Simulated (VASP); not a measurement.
## YbSc: single point with PBE

The system is YbSc.

```
Yb Sc
1.0
     4.01137   -0.10376    0.14286
    -0.10376    3.91588    0.07752
     0.14286    0.07752    3.90034
Yb Sc
1 1
Cartesian
  3.1433 0.2550 0.7805
  4.9233 1.9612 2.4871
```

```json
{"Program": "VASP 6.6.1", "Task": "single point", "Functional": "PBE", "Potentials or basis": "VASP PAW PBE potentials, release 64 (Yb, Sc_sv)", "Cutoff": "600 eV", "k mesh": "2 × 2 × 2, shifted", "Occupations": "fermi-dirac, width 0.15 eV", "Spin": "no spin polarisation", "Dipole correction": "no", "Further INCAR settings": "ALGO = Normal; EDIFF = 1e-06; NBANDS = 24"}
```

```json
{"Pressure": "3.2 GPa", "Largest force": "1.265 eV/Å"}
```

Forces on the atoms (eV/Å):
```
Yb  -0.660 -0.731 -0.794
Sc   0.660  0.731  0.794
```

Stress tensor (GPa, compression positive):
```
3.30 0.98 0.53
0.98 3.32 0.83
0.53 0.83 2.88
```

Levels at points of the mesh, in eV from the Fermi level:
| k point | band 13 | band 14 | band 15 | band 16 | band 17 | band 18 | band 19 | band 20 | band 21 | band 22 |
| --- | --- | --- | --- | --- | --- | --- | --- | --- | --- | --- |
| (0.25, 0.25, 0.25) | -0.80 | -0.78 | -0.77 | -0.76 | -0.29 | 0.05 | 0.42 | 0.72 | 0.81 | 2.67 |

Run time: 8.5 s on 1 thread of Intel(R) Xeon(R) 6975P-C (Granite Rapids) (shared host), peak memory 0.18 GiB.

Caveat: the k points lie up to 0.81 Å⁻¹ apart; spin-orbit coupling is left out, which moves the levels of the heavy elements; without U or exact exchange the f levels are misplaced, which can close gaps and shift moments and volumes; forces of over 1 eV/Å act on the atoms, so gaps and moduli don't describe the material at rest. Spin polarisation is off, so any magnetic state and its effect on volume and gap are missing.
